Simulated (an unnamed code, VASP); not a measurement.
**TiB2 in VASP and in the unnamed code**

The input INCAR:

```
ALGO     = Normal         # electronic algorithm
EDIFF    = 1E-7           # SCF threshold, eV
EDIFFG   = -0.05          # ionic threshold
ENCUT    = 500            # plane-wave cutoff, eV
GGA      = CA             # functional
GGA_COMPAT= F            
IBRION   = 2              # ionic algorithm
ISIF     = 3              # what is computed and relaxed
ISMEAR   = 1              # smearing method
LASPH    = T              # aspherical terms in the spheres
LCHARG   = F              # write CHGCAR
LREAL    = F              # projectors in reciprocal space
LWAVE    = F              # write WAVECAR
NELM     = 120            # most SCF steps
NELMIN   = 4            
NSW      = 80             # ionic steps
PREC     = Accurate       # precision mode
SIGMA    = 0.05           # smearing width, eV
```

File KPOINTS:

```
k-points
0
Gamma
  9 9 7
```

Contents of POSCAR:

```
TiB2
1.0
    3.0292000000      0.0000000000      0.0000000000
   -1.5146000000      2.6233640000      0.0000000000
    0.0000000000      0.0000000000      3.2284000000
Ti B
1 2
Direct
    0.0000000000      0.0000000000      0.0000000000
    0.3333333333      0.6666666667      0.5000000000
    0.6666666667      0.3333333333      0.5000000000
```

Input for the unnamed code:

```yaml
crystal:
  lattice:
    - [3.0292, 0.0, 0.0]
    - [-1.5146, 2.623364, 0.0]
    - [0.0, 0.0, 3.2284]
  atoms:
    - { symbol: Ti, position: [0.0, 0.0, 0.0] }
    - { symbol: B, position: [0.33333333333333326, 0.6666666666666666, 0.5] }
    - { symbol: B, position: [0.6666666666666666, 0.3333333333333333, 0.5] }
kpoints:
  mp_grid:
    grid: [9, 9, 7]
hamiltonian:
  xc: lda
  pseudopotentials:
    kind: paw
scf:
  occupations:
    method: methfessel_paxton
    width: 0.05
relax:
  f_tol: 0.05
  cell: {}
```

Alike in both runs: task relaxation of cell and atoms; functional LDA; k mesh 9 × 9 × 7; occupations methfessel-paxton of order 1, width 0.05 eV; no spin polarisation.

|  | VASP | unnamed code |
| --- | --- | --- |
| version | VASP 6.6.1 | unnamed code |
| potentials or method | VASP PAW LDA potentials, release 64 (Ti_sv, B), cutoff 500 eV | plane waves, PAW |
| valence electrons in the cell | 18 | 18 |

|  | VASP | unnamed code | unnamed code less VASP |
| --- | --- | --- | --- |
| relaxed volume (Å³/atom) | 8.18 | 8.17 | -0.011 |
| relaxed length of the cell vector where the two differ most in proportion (Å) | 2.998 | 2.996 | -0.0016 |

LDA's correlation is that of Perdew and Zunger in VASP and of Perdew and Wang (1992) in the unnamed code.
